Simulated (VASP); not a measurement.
# BeSiSb2 (P-4m2) in VASP: a series of runs

The runs below take BeSiSb2 through single point, with PBE.

Program: VASP 6.6.1. These are calculated values, not measurements. Logs are shortened: lines on timing, memory, paths and dates and some standing lists are left out, and cuts for length are marked.

## 1. The cell of the first run

It takes space group P-4m2 (No. 115, tetragonal). Conventional cell: a = 4.059 Å, b = 4.059 Å, c = 5.683 Å, α = 90.00°, β = 90.00°, γ = 90.00°. Be (site symmetry -4m2) has 4 Sb at 2.40 Å within 3.2 Å. Within 3.2 Å of Sb (site symmetry 2mm) lie 2 Be at 2.40 Å and 2 Si at 2.57 Å. Si (site symmetry -4m2) has 4 Sb at 2.57 Å within 3.4 Å.

## 2. Single point, PBE (23.41 Å³/atom)

INCAR

```
SYSTEM = BeSiSb2
  PREC = Accurate
  ENCUT = 520
  EDIFF = 1E-6
  ISMEAR = -1
  SIGMA = 0.02
  LREAL = .False.
  LASPH = .True.
  NELM = 60
  ALGO = Normal
  ISIF = 2
  LWAVE = .False.
  LCHARG = .False.
  GGA = PE
  NBANDS = 16
```

KPOINTS

```
regular mesh
0
Gamma
  6 6 4
  0 0 0
```

POSCAR

```
BeSiSb2
1.0
    4.0592165744      0.0000000000      0.0000000000
    0.0000000000      4.0592165744      0.0000000000
    0.0000000000      0.0000000000      5.6832275305
Be Sb Si
1 2 1
Direct
    0.0000000000      0.0000000000      0.0000000000
    0.0000000000      0.5000000000      0.2237720205
    0.5000000000      0.0000000000      0.7762279795
    0.5000000000      0.5000000000      0.5000000000
```

Potentials or basis: VASP PAW PBE potentials, release 64 (Be, Sb, Si).

Started as:

```console
$ cat potpaw_PBE.64/Be/POTCAR potpaw_PBE.64/Sb/POTCAR potpaw_PBE.64/Si/POTCAR > POTCAR
$ mpirun -np 1 vasp_std > vasp.out
```

OUTCAR:

```text
SYSTEM = BeSiSb2
   PREC = Accurate
   ENCUT = 520
   EDIFF = 1E-6
   ISMEAR = -1
   LREAL = .False.
   LASPH = .True.
   NELM = 60
   ISIF = 2
   GGA = PE

 ion  position               nearest neighbor table
   1  0.000  0.000  0.000-   2 2.40   3 2.40   2 2.40   3 2.40
   2  0.000  0.500  0.224-   1 2.40   1 2.40   4 2.57   4 2.57
   3  0.500  0.000  0.776-   1 2.40   1 2.40   4 2.57   4 2.57
   4  0.500  0.500  0.500-   2 2.57   3 2.57   3 2.57   2 2.57

  LATTYP: Found a simple tetragonal cell.
 ALAT       =     4.0592165744
 C/A-ratio  =     1.4000798988

  Lattice vectors:

 A1 = (   4.0592165744,   0.0000000000,   0.0000000000)
 A2 = (   0.0000000000,   4.0592165744,   0.0000000000)
 A3 = (   0.0000000000,   0.0000000000,   5.6832275305)

Analysis of symmetry for initial positions (statically):
=====================================================================
 Subroutine PRICEL returns:
 Original cell was already a primitive cell.

 Routine SETGRP: Setting up the symmetry group for a
 simple tetragonal supercell.

 Subroutine GETGRP returns: Found  8 space group operations
 (whereof  8 operations were pure point group operations)
 out of a pool of 16 trial point group operations.

The static configuration has the point symmetry D_2d.

Analysis of symmetry for dynamics (positions and initial velocities):
=====================================================================
 Subroutine PRICEL returns:
 Original cell was already a primitive cell.

 Routine SETGRP: Setting up the symmetry group for a
 simple tetragonal supercell.

 Subroutine GETGRP returns: Found  8 space group operations
 (whereof  8 operations were pure point group operations)
 out of a pool of 16 trial point group operations.

The dynamic configuration has the point symmetry D_2d.

 Subroutine INISYM returns: Found  8 space group operations
 (whereof  8 operations are pure point group operations),
 and found     1 'primitive' translations

----------------------------------------------------------------------------------------

                                     Primitive cell

  volume of cell :      93.6439

  direct lattice vectors                    reciprocal lattice vectors
     4.059216574  0.000000000  0.000000000     0.246352955  0.000000000  0.000000000
     0.000000000  4.059216574  0.000000000     0.000000000  0.246352955  0.000000000
     0.000000000  0.000000000  5.683227530     0.000000000  0.000000000  0.175956355

  length of vectors
     4.059216574  4.059216574  5.683227530     0.246352955  0.246352955  0.175956355

  position of ions in fractional coordinates (direct lattice)
     0.000000000  0.000000000  0.000000000
     0.000000000  0.500000000  0.223772021
     0.500000000  0.000000000  0.776227979
     0.500000000  0.500000000  0.500000000

  ion indices of the primitive-cell ions
   primitive index   ion index
                 1           1
                 2           2
                 3           3
                 4           4

----------------------------------------------------------------------------------------

 KPOINTS: regular mesh

Automatic generation of k-mesh.
 Grid dimensions read from file:
 generate k-points for:    6    6    4

 Generating k-lattice:

  Cartesian coordinates                     Fractional coordinates (reciprocal lattice)
     0.041058826  0.000000000  0.000000000     0.166666667  0.000000000  0.000000000
     0.000000000  0.041058826  0.000000000     0.000000000  0.166666667  0.000000000
     0.000000000  0.000000000  0.043989089     0.000000000  0.000000000  0.250000000

  Length of vectors
     0.041058826  0.041058826  0.043989089

  Shift w.r.t. Gamma in fractional coordinates (k-lattice)
     0.000000000  0.000000000  0.000000000

 Subroutine IBZKPT returns following result:
 ===========================================

 Found     30 irreducible k-points:

 Following reciprocal coordinates:
            Coordinates               Weight
  0.000000  0.000000  0.000000      1.000000
  0.166667  0.000000  0.000000      4.000000
  0.333333  0.000000  0.000000      4.000000
  0.500000  0.000000  0.000000      2.000000
  0.166667  0.166667  0.000000      4.000000
  0.333333  0.166667  0.000000      8.000000
[... 16 lines left out ...]
  0.333333  0.000000  0.500000      4.000000
  0.500000  0.000000  0.500000      2.000000
 [... further k-points ...]
   k-points           NKPTS =     30   k-points in BZ     NKDIM =     30   number of bands    NBANDS=     16
   number of dos      NEDOS =    301   number of ions     NIONS =      4
   total plane-waves  NPLWV =  37800
   dimension x,y,z NGX =    30 NGY =   30 NGZ =   42
   dimension x,y,z NGXF=    60 NGYF=   60 NGZF=   84
   ions per type =               1   2   1
   NGX,Y,Z   is equivalent  to a cutoff of  12.29, 12.29, 12.29 a.u.
   NGXF,Y,Z  is equivalent  to a cutoff of  24.57, 24.57, 24.57 a.u.
 SYSTEM =  BeSiSb2
   PREC   = accura    normal or accurate (medium, high low for compatibility)
   ISTART =      0    job   : 0-new  1-cont  2-samecut
   ICHARG =      2    charge: 1-file 2-atom 10-const
   ISPIN  =      1    spin polarized calculation?
   LNONCOLLINEAR =      F non collinear calculations
   LSORBIT =      F    spin-orbit coupling
   LASPH  =      T    aspherical Exc in radial PAW
   ENCUT  =  520.0 eV  38.22 Ry    6.18 a.u.   7.55  7.55 10.57*2*pi/ulx,y,z
   NELM   =     60;   NELMIN=  2; NELMDL= -5     # of ELM steps
   EDIFF  = 0.1E-05   stopping-criterion for ELM
   LREAL  =      F    real-space projection
[... 7 lines left out ...]
   TEBEG  =    0.0;   TEEND  =   0.0 temperature during run
   PSTRESS=    0.0 pullay stress
   NELECT =      16.0000    total number of electrons
   NUPDOWN=      -1.0000    fix difference up-down
   EMIN   =  10.00;   EMAX   =-10.00  energy-range for DOS
   EFERMI =   0.00;   METHOD = LEGACY
   ISMEAR =    -1;   SIGMA  =   0.02  broadening in eV -4-tet -1-fermi 0-gaus
   EFERMI_NEDOS =   21; number of points for ismear=-14 and -15
   IALGO  =     38    algorithm
   IMIX   =      4    mixing-type and parameters
     AMIX     =   0.40;   BMIX     =  1.00
     AMIX_MAG =   1.60;   BMIX_MAG =  1.00
  volume/ion in A,a.u.               =      23.41       157.99
  Fermi-wavevector in a.u.,A,eV,Ry     =   0.908423  1.716671 11.227978  0.825233
  Thomas-Fermi vector in A             =   2.032348
   LORBIT       =      0    0 simple, 1 ext, 2 COOP (PROOUT), +10 PAW based schemes
   GGA     = PE    functional components
   LHFCALC =     F    Hartree Fock is set to
   AEXX    =    0.0000 exact exchange contribution
   IVDW    =     0    specifies the selected vdW correction
   LEPSILON=     F    determine dielectric tensor
   LRPA    =     F    only Hartree local field effects (RPA)
 non-spin polarized calculation
  energy-cutoff  :      520.00
  volume of cell :       93.64
 maximum number of plane-waves:      2558
   NGX = 15   NGY = 15   NGZ = 21

 number of electron      15.9999999 magnetization

 Free energy of the ion-electron system (eV)
  ---------------------------------------------------
  ext. energy  EPLUGINS =         0.00000000
  ---------------------------------------------------
  free energy    TOTEN  =       -17.00694733 eV

  energy without entropy =      -17.00655441  energy(sigma->0) =      -17.00675087

 E-fermi :   6.2344     XC(G=0):  -9.2517

 val. band max:        6.2342489388   @ k =   0.0000   0.0000   0.0000
 cond. band min:       6.4298082219   @ k =   0.5000   0.0000   0.5000
 fundamental gap:      0.1955592831
 Fermi energy:         6.2343771412

 k-point     1 :       0.0000    0.0000    0.0000
  band No.  band energies     occupation
      1      -6.0368      2.00000
      2      -3.0642      2.00000
      3      -0.6816      2.00000
      4       3.0753      2.00000
      5       3.0753      2.00000
      6       5.9826      1.99999
[... 8 lines left out ...]
     15      12.9100      0.00000
     16      14.4849      0.00000

 k-point     2 :       0.1667    0.0000    0.0000
  band No.  band energies     occupation
      1      -5.8319      2.00000
      2      -3.0618      2.00000
      3      -0.6078      2.00000
      4       2.2112      2.00000
      5       3.2600      2.00000
      6       4.6692      2.00000
[... 8 lines left out ...]
     15      13.3812      0.00000
     16      13.7327      0.00000

 k-point     3 :       0.3333    0.0000    0.0000
  band No.  band energies     occupation
      1      -5.2617      2.00000
      2      -3.3135      2.00000
      3      -0.4557      2.00000
      4       1.6870      2.00000
      5       2.8529      2.00000
      6       3.7589      2.00000
[... 8 lines left out ...]
     15      12.4249      0.00000
     16      12.9570      0.00000

 k-point     4 :       0.5000    0.0000    0.0000
  band No.  band energies     occupation
      1      -4.7148      2.00000
      2      -3.7908      2.00000
      3      -0.2660      2.00000
      4       1.9876      2.00000
      5       2.0468      2.00000
      6       2.8006      2.00000
[... 8 lines left out ...]
     15      11.7118      0.00000
     16      13.0054      0.00000
[... 324 lines left out ...]
 k-point    22 :       0.1667    0.0000    0.5000
  band No.  band energies     occupation
      1      -5.2224      2.00000
      2      -4.4677      2.00000
      3       0.9788      2.00000
      4       2.3440      2.00000
      5       3.9270      2.00000
      6       3.9811      2.00000
[... 8 lines left out ...]
     15      11.0744      0.00000
     16      11.8348      0.00000

 k-point    23 :       0.3333    0.0000    0.5000
  band No.  band energies     occupation
      1      -4.7800      2.00000
      2      -4.0210      2.00000
      3      -0.6053      2.00000
      4       1.0431      2.00000
      5       4.1656      2.00000
      6       4.3001      2.00000
[... 8 lines left out ...]
     15      12.3793      0.00000
     16      13.0624      0.00000

 k-point    24 :       0.5000    0.0000    0.5000
  band No.  band energies     occupation
      1      -4.5000      2.00000
      2      -3.6527      2.00000
      3      -1.4492      2.00000
      4       0.4515      2.00000
      5       4.3002      2.00000
      6       4.4814      2.00000
[... 8 lines left out ...]
     15      12.5778      0.00000
     16      13.2378      0.00000

 [... further k-points ...]

------------------------ aborting loop because EDIFF is reached ----------------------------------------

  FORCE on cell =-STRESS in cart. coord.  units (eV):
  Direction    XX          YY          ZZ          XY          YZ          ZX
  --------------------------------------------------------------------------------------
  -------------------------------------------------------------------------------------
  Total        2.5941055      2.5941055      2.7261162      0.0000000      0.0000000      0.0000000
  in kB       44.3832120     44.3832120     46.6418158      0.0000000      0.0000000      0.0000000
  external PRESSURE =      45.1360800 kB  Pullay stress =       0.0000000 kB

 VOLUME and BASIS-vectors are now :
 -----------------------------------------------------------------------------
  energy-cutoff  :      520.00
  volume of cell :       93.64
      direct lattice vectors                 reciprocal lattice vectors
     4.059216574  0.000000000  0.000000000     0.246352955  0.000000000  0.000000000
     0.000000000  4.059216574  0.000000000     0.000000000  0.246352955  0.000000000
     0.000000000  0.000000000  5.683227530     0.000000000  0.000000000  0.175956355

 POSITION                                       TOTAL-FORCE (eV/Angst)
 -----------------------------------------------------------------------------------
      0.00000      0.00000      0.00000        -0.000000     -0.000000      0.000000
      0.00000      2.02961      1.27175        -0.000000     -0.000000     -0.146140
      2.02961      0.00000      4.41148         0.000000     -0.000000      0.146140
      2.02961      2.02961      2.84161        -0.000000      0.000000      0.000000
 -----------------------------------------------------------------------------------
    total drift:                               -0.000000     -0.000000     -0.000000

  FREE ENERGIE OF THE ION-ELECTRON SYSTEM (eV)
  ---------------------------------------------------
  free  energy   TOTEN  =       -17.0069473319 eV

  energy  without entropy=      -17.0065544149  energy(sigma->0) =      -17.00675087
```

Wall time 23 s (1 thread of Intel Xeon 8481C, shared host); peak memory 0.21 GiB.

What came out:

```
Free energy            : -17.0069 eV
Pressure               : 4.5 GPa
Largest force          : 0.146 eV/Å
Band gap on the k mesh : zero (bands 8 and 9 overlap by 0.21 eV)
```

Forces on the atoms (eV/Å):
```
Be   0.000  0.000  0.000
Sb   0.000  0.000 -0.146
Sb   0.000  0.000  0.146
Si   0.000  0.000  0.000
```

Caveat: the cell stands under pressure; semilocal functionals underestimate gaps, and a narrow one can read as zero; spin-orbit coupling is left out, which moves the levels of the heavy elements.

## 3. Single point, PBE (24.16 Å³/atom)

This run uses another cell than the first one, of 24.16 Å³/atom.

INCAR

```
ALGO = Normal ; EDIFF = 1E-6
ENCUT = 520 ; GGA = PE
ISIF = 2 ; ISMEAR = -1
LASPH = True ; LCHARG = True
LELF = True ; LREAL = False
LVHAR = True ; LWAVE = False
NBANDS = 16 ; NELM = 60
PREC = Accurate ; SIGMA = 0.02
```

KPOINTS

```
k-points
0
Gamma
  6 6 4
```

POSCAR

```
BeSiSb2
1.0
    4.1019483101      0.0000000000      0.0000000000
    0.0000000000      4.1019483101      0.0000000000
    0.0000000000      0.0000000000      5.7430553747
Be Sb Si
1 2 1
Direct
    0.0000000000      0.0000000000      0.0000000000
    0.0000000000      0.5000000000      0.2237720205
    0.5000000000      0.0000000000      0.7762279795
    0.5000000000      0.5000000000      0.5000000000
```

Potentials or basis: VASP PAW PBE potentials, release 64 (Be, Sb, Si).

Started as:

```console
$ cat potpaw_PBE.64/Be/POTCAR potpaw_PBE.64/Sb/POTCAR potpaw_PBE.64/Si/POTCAR > POTCAR
$ mpirun -np 1 vasp_std > vasp.out
```

OUTCAR:

```text
EDIFF = 1E-6
   ENCUT = 520
   GGA = PE
   ISIF = 2
   ISMEAR = -1
   LASPH = True
   LREAL = False
   NELM = 60
   PREC = Accurate

 ion  position               nearest neighbor table
   1  0.000  0.000  0.000-   2 2.42   3 2.42   2 2.42   3 2.42
   2  0.000  0.500  0.224-   1 2.42   1 2.42   4 2.59   4 2.59
   3  0.500  0.000  0.776-   1 2.42   1 2.42   4 2.59   4 2.59
   4  0.500  0.500  0.500-   2 2.59   3 2.59   3 2.59   2 2.59

  LATTYP: Found a simple tetragonal cell.
[... 653 lines left out ...]

  FORCE on cell =-STRESS in cart. coord.  units (eV):
  Direction    XX          YY          ZZ          XY          YZ          ZX
  --------------------------------------------------------------------------------------
  -------------------------------------------------------------------------------------
  Total        1.3063215      1.3063215      1.3782081      0.0000000      0.0000000      0.0000000
  in kB       21.6589448     21.6589448     22.8508311      0.0000000      0.0000000      0.0000000
  external PRESSURE =      22.0562402 kB  Pullay stress =       0.0000000 kB

 VOLUME and BASIS-vectors are now :
 -----------------------------------------------------------------------------
  energy-cutoff  :      520.00
  volume of cell :       96.63
      direct lattice vectors                 reciprocal lattice vectors
     4.101948310  0.000000000  0.000000000     0.243786592  0.000000000  0.000000000
     0.000000000  4.101948310  0.000000000     0.000000000  0.243786592  0.000000000
     0.000000000  0.000000000  5.743055375     0.000000000  0.000000000  0.174123343

 POSITION                                       TOTAL-FORCE (eV/Angst)
 -----------------------------------------------------------------------------------
      0.00000      0.00000      0.00000         0.000000      0.000000      0.000000
      0.00000      2.05097      1.28514         0.000000     -0.000000     -0.078737
      2.05097      0.00000      4.45792         0.000000      0.000000      0.078737
      2.05097      2.05097      2.87153         0.000000     -0.000000      0.000000
 -----------------------------------------------------------------------------------
    total drift:                                0.000000      0.000000     -0.000000

  FREE ENERGIE OF THE ION-ELECTRON SYSTEM (eV)
  ---------------------------------------------------
  free  energy   TOTEN  =       -17.0689927350 eV

  energy  without entropy=      -17.0685830450  energy(sigma->0) =      -17.06878789
```

stdout:

```text
POSCAR found type information on POSCAR BeSbSi
 POSCAR found :  3 types and       4 ions
 scaLAPACK will be used
 LDA part: xc-table for (Slater+PW92), standard interpolation
 POSCAR, INCAR and KPOINTS ok, starting setup
 FFT: planning ... GRIDC
 FFT: planning ... GRID_SOFT
 FFT: planning ... GRID
 WAVECAR not read
 entering main loop
```

It took 33 s on 1 thread of Intel Xeon 8481C, shared host; peak memory 0.23 GiB.

What came out:

- Free energy: -17.0690 eV
- Pressure: 2.2 GPa
- Largest force: 0.079 eV/Å
- Band gap on the k mesh: zero (bands 8 and 9 overlap by 0.17 eV)

Forces in eV/Å, atoms in the order of the input:
```
Be   0.000  0.000  0.000
Sb   0.000  0.000 -0.079
Sb   0.000  0.000  0.079
Si   0.000  0.000  0.000
```

Stress tensor (GPa, compression positive):
```
2.17 0.00 0.00
0.00 2.17 0.00
0.00 0.00 2.29
```

Caveat: semilocal functionals underestimate gaps, and a narrow one can read as zero; spin-orbit coupling is left out, which moves the levels of the heavy elements.

## 4. Single point, PBE

This run uses another cell than the first one, of 24.55 Å³/atom.

INCAR

```
SYSTEM = BeSiSb2
ALGO     = Normal         ! electronic algorithm
EDIFF    = 1E-6           ! SCF threshold, eV
ENCUT    = 520            ! plane-wave cutoff, eV
GGA      = PE             ! functional
ISIF     = 2              ! what is computed and relaxed
ISMEAR   = -1             ! smearing method
LASPH    = .TRUE.         ! aspherical terms in the spheres
LCHARG   = .TRUE.         ! write CHGCAR
LELF     = .TRUE.         ! ELF
LREAL    = .FALSE.        ! projectors in reciprocal space
LVHAR    = .TRUE.       
LWAVE    = .FALSE.        ! write WAVECAR
NBANDS   = 16             ! bands
NELM     = 100            ! most SCF steps
PREC     = Accurate       ! precision mode
SIGMA    = 0.02           ! smearing width, eV
```

KPOINTS

```
k-points
0
G
  6 6 4
  0 0 0
```

POSCAR

```
BeSiSb2
1.0
    4.1218505796      0.0000000000      0.0000000000
    0.0000000000      4.1218505796      0.0000000000
    0.0000000000      0.0000000000      5.7792125757
Be Sb Si
1 2 1
Direct
    0.0000000000      0.0000000000      0.0000000000
    0.0000000000      0.5000000000      0.2262088293
    0.5000000000      0.0000000000      0.7737911707
    0.5000000000      0.5000000000      0.5000000000
```

Started as:

```console
$ cat potpaw_PBE.64/Be/POTCAR potpaw_PBE.64/Sb/POTCAR potpaw_PBE.64/Si/POTCAR > POTCAR
$ mpirun -np 1 vasp_std > vasp.out
```

Run time: 33 s. Hardware: 1 thread of Intel Xeon 8481C, shared host; peak memory 0.24 GiB.

The run converged. Its results:

| Property | Result |
| --- | --- |
| Free energy | -17.0815 eV |
| Pressure | 1.2 GPa |
| Largest force | 0.220 eV/Å |
| Band gap on the k mesh | zero (bands 8 and 9 overlap by 0.09 eV) |

Forces in eV/Å, atoms in the order of the input:
```
Be   0.000  0.000  0.000
Sb   0.000  0.000 -0.220
Sb   0.000  0.000  0.220
Si   0.000  0.000  0.000
```

Stress tensor (GPa, compression positive):
```
1.18 0.00 0.00
0.00 1.18 0.00
0.00 0.00 1.37
```

Levels at points of the mesh, in eV from the Fermi level:
```csv
k point,band 4,band 5,band 6,band 7,band 8,band 9,band 10,band 11,band 12,band 13
"(0.00, 0.00, 0.00)",-3.01,-3.01,-0.25,0.00,0.00,0.33,1.01,2.33,2.33,2.67
"(0.50, 0.00, 0.00)",-4.07,-3.95,-3.29,-1.98,-0.94,1.47,3.32,3.60,4.27,4.65
"(0.50, 0.50, 0.00)",-4.86,-3.59,-2.91,-2.91,-2.03,-0.09,0.91,0.91,2.30,7.97
"(0.00, 0.00, 0.50)",-3.00,-2.34,-2.34,-1.61,-1.61,0.85,1.15,3.17,3.75,4.78
"(0.50, 0.00, 0.50)",-5.51,-1.89,-1.70,-0.88,-0.84,0.08,2.43,2.79,3.16,3.84
"(0.50, 0.50, 0.50)",-4.53,-4.45,-3.59,-3.59,-3.05,3.28,3.66,3.66,3.78,4.79
```

Caveat: semilocal functionals underestimate gaps, and a narrow one can read as zero; spin-orbit coupling is left out, which moves the levels of the heavy elements.

(Part 1 of 2 ends here.)

The gap in the log of VASP goes by the Fermi energy; the results here count the filled bands.